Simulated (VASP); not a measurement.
Input of a VASP 6.6.1 run:

Contents of INCAR:

```
SYSTEM = PaS
PREC     = Accurate       ! precision mode
ENCUT    = 600            ! plane-wave cutoff, eV
EDIFF    = 1E-6           ! SCF threshold, eV
ISMEAR   = 0              ! smearing method
SIGMA    = 0.05           ! smearing width, eV
LREAL    = .False.        ! projectors in reciprocal space
LASPH    = .True.         ! aspherical terms in the spheres
NELM     = 150            ! most SCF steps
ALGO     = Normal         ! electronic algorithm
ISIF     = 4              ! what is computed and relaxed
LWAVE    = .False.        ! write WAVECAR
LCHARG   = .False.        ! write CHGCAR
ISPIN    = 2              ! spin polarisation
MAGMOM   = 0.05 0.05 0 0  ! initial moments
LORBIT   = 11             ! projections on sites
LMAXMIX  = 6              ! l up to which the mixer works
GGA      = PS             ! functional
IBRION   = 2              ! ionic algorithm
NSW      = 60             ! ionic steps
EDIFFG   = -0.04          ! ionic threshold
```

KPOINTS

```
Automatic mesh
0
Gamma
  6 6 4
  0 0 0
```

POSCAR

```
PaS
1.0
    3.7369259698      0.0000000000      0.0000000000
   -1.8684629849      3.2362728219      0.0000000000
    0.0000000000      0.0000000000      7.0568551860
Pa S
2 2
Direct
    0.3333333333      0.6666666667      0.2500000000
    0.6666666667      0.3333333333      0.7500000000
    0.0000000000      0.0000000000      0.0000000000
    0.0000000000      0.0000000000      0.5000000000
```

Potentials or basis: VASP PAW PBE potentials, release 64 (Pa, S).

The run is started by

```bash
$ cat potpaw_PBE.64/Pa/POTCAR potpaw_PBE.64/S/POTCAR > POTCAR
$ mpirun -np 1 vasp_std > vasp.out
```

(1) Estimate the net moment.

(2) Estimate the band gap on the k mesh.

Answers

(1) 0.00 μB per cell.

(2) zero (filled and empty bands overlap).

Caveat: spin-orbit coupling is left out, which moves the levels of the heavy elements.

Time and hardware: the PBEsol cell relaxation behind this (4 atoms in its input) needed 86 s on one MPI rank of Intel Xeon 6975P-C (Granite Rapids). The host was shared with other jobs.
